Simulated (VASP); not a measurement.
Here is a VASP 6.6.1 calculation.

File INCAR:

```
  PREC = Accurate
  ENCUT = 600
  EDIFF = 1E-7
  ISMEAR = 0
  SIGMA = 0.1
  LREAL = False
  LASPH = True
  NELM = 60
  ALGO = Normal
  ISIF = 4
  LWAVE = False
  LCHARG = False
  GGA = PE
  IBRION = 2
  NSW = 50
  EDIFFG = -0.01
```

The input KPOINTS:

```
regular mesh
0
Gamma
  12 12 2
```

POSCAR

```
AlAs4
1.0
    3.8042862333      0.0000000000      0.0000000000
   -1.9021431166      3.2946085213      0.0000000000
    0.0000000000      0.0000000000     20.1961527038
Al As
2 8
Direct
    0.3333333333      0.6666666667      0.0428858998
    0.6666666667      0.3333333333      0.9571141002
    0.6666666667      0.3333333333      0.0891322895
    0.3333333333      0.6666666667      0.9108677105
    0.0000000000      0.0000000000      0.2659649317
    0.3333333333      0.6666666667      0.3304980724
    0.6666666667      0.3333333333      0.4678497803
    0.3333333333      0.6666666667      0.5321502197
    0.0000000000      0.0000000000      0.7340350683
    0.6666666667      0.3333333333      0.6695019276
```

Potentials or basis: VASP PAW PBE potentials, release 64 (Al, As).

Command:

```console
$ cat potpaw_PBE.64/Al/POTCAR potpaw_PBE.64/As/POTCAR > POTCAR
$ mpirun -np 1 vasp_std > vasp.out
```

Problem. What does it give for the band gap on the k mesh?

Solution. Zero (bands 23 and 24 overlap by 0.24 eV).

Forces in eV/Å, atoms in the order of the input:
```
Al   0.000  0.000  0.004
Al   0.000  0.000 -0.004
As   0.000  0.000 -0.006
As   0.000  0.000  0.006
As   0.000  0.000 -0.001
As   0.000  0.000 -0.002
As   0.000  0.000  0.002
As   0.000  0.000 -0.002
As   0.000  0.000  0.001
As   0.000  0.000  0.002
```

Caveat: semilocal functionals underestimate gaps, and a narrow one can read as zero.

Time and hardware: the PBE cell relaxation behind this (10 atoms in its input) took 89 min on one MPI rank of Intel Xeon Platinum 8488C (Sapphire Rapids). The host was shared with other jobs, which can slow a run.
